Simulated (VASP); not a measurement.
# Si (P6/mmm) in VASP: a series of runs, part 2 of 2

VASP 6.6.1. The steps go on from the part before.

## Step 5: Relaxation of cell and atoms, PBE, target pressure 40 GPa, at which the enthalpy is minimised

INCAR

```
PREC     = Accurate       # precision mode
ENCUT    = 500            # plane-wave cutoff, eV
EDIFF    = 1E-7           # SCF threshold, eV
ISMEAR   = 1              # smearing method
SIGMA    = 0.05           # smearing width, eV
LREAL    = False          # projectors in reciprocal space
LASPH    = True           # aspherical terms in the spheres
NELM     = 120            # most SCF steps
ALGO     = Normal         # electronic algorithm
ISIF     = 3              # what is computed and relaxed
LWAVE    = False          # write WAVECAR
LCHARG   = False          # write CHGCAR
GGA      = PE             # functional
IBRION   = 2              # ionic algorithm
NSW      = 50             # ionic steps
EDIFFG   = -0.01          # ionic threshold
PSTRESS  = 400.0        
GGA_COMPAT= False        
NELMIN   = 4
```

KPOINTS

```
Automatic mesh
0
Gamma
  12 12 12
```

POSCAR

```
Si
1.0
    2.5270000000      0.0000000000      0.0000000000
   -1.2635000000      2.1884462000      0.0000000000
    0.0000000000      0.0000000000      2.3730000000
Si
1
Direct
    0.0000000000      0.0000000000      0.0000000000
```

Potentials or basis: VASP PAW PBE potentials, release 64 (Si).

On the command line:

```
$ cat potpaw_PBE.64/Si/POTCAR > POTCAR
$ mpirun -np 1 vasp_std > vasp.out
```

OUTCAR:

```text
PREC = Accurate
   ENCUT = 500
   EDIFF = 1E-7
   ISMEAR = 1
   LREAL = False
   LASPH = True
   NELM = 120
   ISIF = 3
   GGA = PE
   IBRION = 2
   NSW = 50
   EDIFFG = -0.01
   PSTRESS = 400.0
   NELMIN = 4

 ion  position               nearest neighbor table
   1  0.000  0.000  0.000-

  LATTYP: Found a hexagonal cell.
 ALAT       =     2.5270000000
 C/A-ratio  =     0.9390581717

  Lattice vectors:

 A1 = (   2.5270000000,   0.0000000000,   0.0000000000)
 A2 = (  -1.2635000000,   2.1884462000,   0.0000000000)
 A3 = (   0.0000000000,   0.0000000000,   2.3730000000)

Analysis of symmetry for initial positions (statically):
=====================================================================
 Subroutine PRICEL returns:
 Original cell was already a primitive cell.

 Routine SETGRP: Setting up the symmetry group for a
 hexagonal supercell.

 Subroutine GETGRP returns: Found 24 space group operations
 (whereof 24 operations were pure point group operations)
 out of a pool of 24 trial point group operations.

The static configuration has the point symmetry D_6h.

Analysis of symmetry for dynamics (positions and initial velocities):
=====================================================================
 Subroutine PRICEL returns:
 Original cell was already a primitive cell.

 Routine SETGRP: Setting up the symmetry group for a
 hexagonal supercell.

 Subroutine GETGRP returns: Found 24 space group operations
 (whereof 24 operations were pure point group operations)
 out of a pool of 24 trial point group operations.

The dynamic configuration has the point symmetry D_6h.

 Subroutine INISYM returns: Found 24 space group operations
 (whereof 24 operations are pure point group operations),
 and found     1 'primitive' translations

----------------------------------------------------------------------------------------

                                     Primitive cell

  volume of cell :      13.1232

  direct lattice vectors                    reciprocal lattice vectors
     2.527000000  0.000000000  0.000000000     0.395726157  0.228472603  0.000000000
    -1.263500000  2.188446200  0.000000000     0.000000000  0.456945206  0.000000000
     0.000000000  0.000000000  2.373000000     0.000000000  0.000000000  0.421407501

  length of vectors
     2.527000000  2.527000004  2.373000000     0.456945207  0.456945206  0.421407501

  position of ions in fractional coordinates (direct lattice)
     0.000000000  0.000000000  0.000000000

  ion indices of the primitive-cell ions
   primitive index   ion index
                 1           1

----------------------------------------------------------------------------------------

 KPOINTS: Automatic mesh

Automatic generation of k-mesh.
 Grid dimensions read from file:
 generate k-points for:   12   12   12

 Generating k-lattice:

[... 48 lines left out ...]
   ions per type =               1
   NGX,Y,Z   is equivalent  to a cutoff of  11.84, 11.84, 12.61 a.u.
   NGXF,Y,Z  is equivalent  to a cutoff of  23.68, 23.68, 25.22 a.u.
 SYSTEM =  unknown system
   PREC   = accura    normal or accurate (medium, high low for compatibility)
   ISTART =      0    job   : 0-new  1-cont  2-samecut
   ICHARG =      2    charge: 1-file 2-atom 10-const
   ISPIN  =      1    spin polarized calculation?
   LNONCOLLINEAR =      F non collinear calculations
   LSORBIT =      F    spin-orbit coupling
   LASPH  =      T    aspherical Exc in radial PAW
   ENCUT  =  500.0 eV  36.75 Ry    6.06 a.u.   4.61  4.61  4.33*2*pi/ulx,y,z
   NELM   =    120;   NELMIN=  4; NELMDL= -5     # of ELM steps
   EDIFF  = 0.1E-06   stopping-criterion for ELM
   LREAL  =      F    real-space projection
   EDIFFG = -.1E-01   stopping-criterion for IOM
   NSW    =     50    number of steps for IOM
   IBRION =      2    ionic relax: 0-MD 1-quasi-New 2-CG
   NFREE  =      1    steps in history (QN), initial steepest desc. (CG)
   ISIF   =      3    stress and relaxation
   ISYM   =      2    0-nonsym 1-usesym 2-fastsym
   POTIM  = 0.5000    time-step for ionic-motion
   TEBEG  =    0.0;   TEEND  =   0.0 temperature during run
   PSTRESS=  400.0 pullay stress
   NELECT =       4.0000    total number of electrons
   NUPDOWN=      -1.0000    fix difference up-down
   EMIN   =  10.00;   EMAX   =-10.00  energy-range for DOS
   EFERMI =   0.00;   METHOD = LEGACY
   ISMEAR =     1;   SIGMA  =   0.05  broadening in eV -4-tet -1-fermi 0-gaus
   EFERMI_NEDOS =   21; number of points for ismear=-14 and -15
   IALGO  =     38    algorithm
   IMIX   =      4    mixing-type and parameters
     AMIX     =   0.40;   BMIX     =  1.00
     AMIX_MAG =   1.60;   BMIX_MAG =  1.00
  volume/ion in A,a.u.               =      13.12        88.56
  Fermi-wavevector in a.u.,A,eV,Ry     =   1.101747  2.082000 16.515384  1.213846
  Thomas-Fermi vector in A             =   2.238179
   LORBIT       =      0    0 simple, 1 ext, 2 COOP (PROOUT), +10 PAW based schemes
   GGA     = PE    functional components
   LHFCALC =     F    Hartree Fock is set to
   AEXX    =    0.0000 exact exchange contribution
   IVDW    =     0    specifies the selected vdW correction
   LEPSILON=     F    determine dielectric tensor
   LRPA    =     F    only Hartree local field effects (RPA)
 conjugate gradient relaxation of ions
 non-spin polarized calculation
 Methfessel and Paxton  Order N= 1 SIGMA  =   0.05
  energy-cutoff  :      500.00
  volume of cell :       13.12
 maximum number of plane-waves:       345
   NGX =  9   NGY =  9   NGZ =  9

--------------------------------------- Ionic step        1  -------------------------------------------

 number of electron       3.9999999 magnetization

 Free energy of the ion-electron system (eV)
  ---------------------------------------------------
  ext. energy  EPLUGINS =         0.00000000
  ---------------------------------------------------
  free energy    TOTEN  =        -4.99300021 eV

  energy without entropy =       -4.99260653  energy(sigma->0) =       -4.99286899

------------------------ aborting loop because EDIFF is reached ----------------------------------------

  FORCE on cell =-STRESS in cart. coord.  units (eV):
  Direction    XX          YY          ZZ          XY          YZ          ZX
  --------------------------------------------------------------------------------------
  -------------------------------------------------------------------------------------
  Total        1.4504250      1.4504250      2.1410428      0.0000000     -0.0000000      0.0000000
  in kB      177.0789801    177.0789808    261.3948836      0.0000000     -0.0000000      0.0000000
  external PRESSURE =    -194.8157185 kB  Pullay stress =     400.0000000 kB
[... 94 lines left out ...]
  energy  without entropy=       -4.8020003770  energy(sigma->0) =       -4.80204279

  enthalpy is  TOTEN    =        -1.7953076815 eV   P V=        3.0067563174

[... ionic steps 4 to 8 ...]

--------------------------------------- Ionic step        9  -------------------------------------------

 number of electron       4.0000000 magnetization

------------------------ aborting loop because EDIFF is reached ----------------------------------------
[... 69 lines left out ...]
--------------------------------------- Ionic step       11  -------------------------------------------

 number of electron       4.0000000 magnetization

 Free energy of the ion-electron system (eV)
  ---------------------------------------------------
  ext. energy  EPLUGINS =         0.00000000
  ---------------------------------------------------
  free energy    TOTEN  =        -4.79744492 eV

  energy without entropy =       -4.79745015  energy(sigma->0) =       -4.79744667

 E-fermi :  12.4155     XC(G=0): -11.8966

 val. band max:       12.3855707377   @ k =   0.3333   0.2500   0.5000
 cond. band min:      12.4254083275   @ k =   0.4167   0.0833   0.4167
 fundamental gap:      0.0398375898
 Fermi energy:        12.4154671995

 k-point     1 :       0.0000    0.0000    0.0000
  band No.  band energies     occupation
      1      -3.5661      2.00000
      2      19.8406      0.00000
      3      21.1827      0.00000
      4      25.7844      0.00000
      5      25.7844      0.00000
      6      25.8880      0.00000
[... 199 lines left out ...]
 k-point    24 :       0.3333   -0.0000    0.0833
  band No.  band energies     occupation
      1       0.2071      2.00000
      2      10.5159      2.00000
      3      19.1718      0.00000
      4      19.9387      0.00000
      5      23.1740      0.00000
      6      30.3406      0.00000

 [... further k-points ...]

------------------------ aborting loop because EDIFF is reached ----------------------------------------

  FORCE on cell =-STRESS in cart. coord.  units (eV):
  Direction    XX          YY          ZZ          XY          YZ          ZX
  --------------------------------------------------------------------------------------
  -------------------------------------------------------------------------------------
  Total        2.9992895      2.9992895      3.0002144      0.0000000      0.0000000      0.0000000
  in kB      400.0795223    400.0795244    400.2029085      0.0000000      0.0000000      0.0000000
  external PRESSURE =       0.1206517 kB  Pullay stress =     400.0000000 kB
[... 20 lines left out ...]
  energy  without entropy=       -4.7974501510  energy(sigma->0) =       -4.79744667

  enthalpy is  TOTEN    =        -1.7987516286 eV   P V=        2.9986932964

 reached required accuracy - stopping structural energy minimisation
```

Run time: 30 s. Hardware: 1 thread of Intel Xeon Platinum 8259CL at 2.50GHz (Skylake/Cascade Lake), shared host; peak memory 0.12 GiB.

Results:

```yaml
Free_energy: -4.7974 eV
Relaxed_volume: 12.01 Å³/atom
Relaxed_cell: a = 2.433 Å, b = 2.433 Å, c = 2.343 Å, α = 90.00°, β = 90.00°, γ = 120.00°
Space_group_after_relaxing_to_0.1_Å: P6/mmm (No. 191)
Energy_change_on_relaxing_the_run_minimises_the_enthalpy: +195.6 meV/atom
Ionic_steps: 11
Pressure_after_relaxing: 40.0 GPa
Band_gap_on_the_k_mesh: zero (bands 2 and 3 overlap by 12.66 eV)
```

Step by step:
| step | energy change (eV) | largest force (eV/Å) | pressure (GPa) | volume (Å³) |
| --- | --- | --- | --- | --- |
| 1 | 0.0000 | 0.0000 | 20.52 | 13.12 |
| 2 | 0.8680 | 0.0000 | 92.33 | 10.32 |
| 3 | 0.1909 | 0.0000 | 39.62 | 12.04 |
| 4 | 0.2044 | 0.0000 | 40.83 | 11.99 |
| 5 | 0.2096 | 0.0000 | 40.80 | 11.97 |
| 6 | 0.2033 | 0.0000 | 40.66 | 11.98 |
| 7 | 0.2028 | 0.0000 | 40.64 | 11.98 |
| 8 | 0.2027 | 0.0000 | 40.65 | 11.98 |
| 9 | 0.2027 | 0.0000 | 40.65 | 11.98 |
| 10 | 0.1867 | 0.0000 | 39.24 | 12.05 |
| 11 | 0.1956 | 0.0000 | 40.01 | 12.01 |

Final structure:
```yaml
crystal:
  lattice:
    - [2.43292, 0.00000, 0.00000]
    - [-1.21646, 2.10697, 0.00000]
    - [0.00000, 0.00000, 2.34313]
  atoms:
    - { symbol: Si, position: [0.00000, 0.00000, 0.00000] }
```

Caveat: the cell is relaxed towards a set pressure, so the run minimises the enthalpy, not the energy.

## Step 6: Overview

| cell | gap on the mesh (eV) | pressure (GPa) |
| --- | --- | --- |
| relaxed to 10 GPa | none | 10.0 |
| relaxed to 20 GPa | none | 20.0 |
| relaxed to 30 GPa | none | 30.0 |
| relaxed to 40 GPa | none | 40.0 |

Alike in all rows: task relaxation of cell and atoms; level PBE; potentials or basis VASP PAW PBE potentials, release 64 (Si); no spin polarisation; k mesh 12 × 12 × 12; cutoff (eV) 500; smearing methfessel-paxton 0.05 eV.

Caveats: the cell is relaxed towards a set pressure, so the run minimises the enthalpy, not the energy.

Absolute energies hang on the potentials; compare differences alone.

The gap in the log of VASP goes by the Fermi energy; the results here count the filled bands.